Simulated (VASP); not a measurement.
Wanted: the native input for a VASP 6.6.1 run.

- Task: relaxation of cell and atoms
- Functional: PBEsol
- Potentials or basis: VASP PAW PBE potentials, release 64 (In_d, Sc_sv, Li_sv)
- Cutoff: 600 eV
- k mesh: 5 × 5 × 5
- Occupations: fermi-dirac, width 0.0657 eV
- Spin: no spin polarisation
- Dipole correction: no
- Further INCAR settings: ALGO = Normal; EDIFF = 1e-06; IBRION = 2; EDIFFG = -0.01; NSW = 60; ISIF = 3

The structure of Li4ScIn2 lies in POSCAR:

```
Li4ScIn2
1.0
    4.8493000000      0.0000000000      0.0000000000
   -2.4246500000      4.1996240000      0.0000000000
   -2.4246500000      1.3998750000      6.6391470000
In Sc Li
2 1 4
Direct
    0.4069500000      0.5930500000      0.2208500000
    0.2664500000      0.7335500000      0.7993500000
    0.1244000000      0.8756000000      0.3732000000
    0.8360000000      0.1640000000      0.5080000000
    0.7006000000      0.2994000000      0.1018000000
    0.9967000000      0.0033000000      0.9901000000
    0.5410000000      0.4590000000      0.6230000000
```

The input as run:

INCAR

```
SYSTEM = Li4ScIn2
PREC = Accurate
ENCUT = 600
EDIFF = 1E-6
ISMEAR = -1
SIGMA = 0.0657
LREAL = .False.
LASPH = .True.
NELM = 80
ALGO = Normal
ISIF = 3
LWAVE = .False.
LCHARG = .False.
GGA = PS
IBRION = 2
NSW = 60
EDIFFG = -0.01
```

KPOINTS

```
Automatic mesh
0
Gamma
  5 5 5
  0 0 0
```

Potentials or basis: VASP PAW PBE potentials, release 64 (In_d, Sc_sv, Li_sv).

Run with:

```console
$ cat potpaw_PBE.64/In_d/POTCAR potpaw_PBE.64/Sc_sv/POTCAR potpaw_PBE.64/Li_sv/POTCAR > POTCAR
$ mpirun -np 1 vasp_std > vasp.out
```

It gave:

- Relaxed volume: 19.11 Å³/atom
- Relaxed cell: a = 4.782 Å, b = 4.782 Å, c = 7.298 Å, α = 70.87°, β = 109.13°, γ = 120.00°
- Space group after relaxing (to 0.1 Å): R3m (No. 160)
- Energy gained by relaxing: 57.6 meV/atom
- Ionic steps: 21
- Pressure after relaxing: 0.0 GPa
- Largest force after relaxing: 0.010 eV/Å
- Band gap on the k mesh: zero (an odd number of electrons rules out a gap without spin polarisation)

Caveat: the cutoff is under 1.25 times the usual one of these potentials, so pressure, stress and relaxed cells hold a basis-set (Pulay) error; the PAW data sets were made with another functional, which shifts forces and pressure a little; spin-orbit coupling is left out, which moves the levels of the heavy elements.

It took 27 min on 1 thread of Intel Xeon 8259CL, on a shared host, peak memory 0.37 GiB.
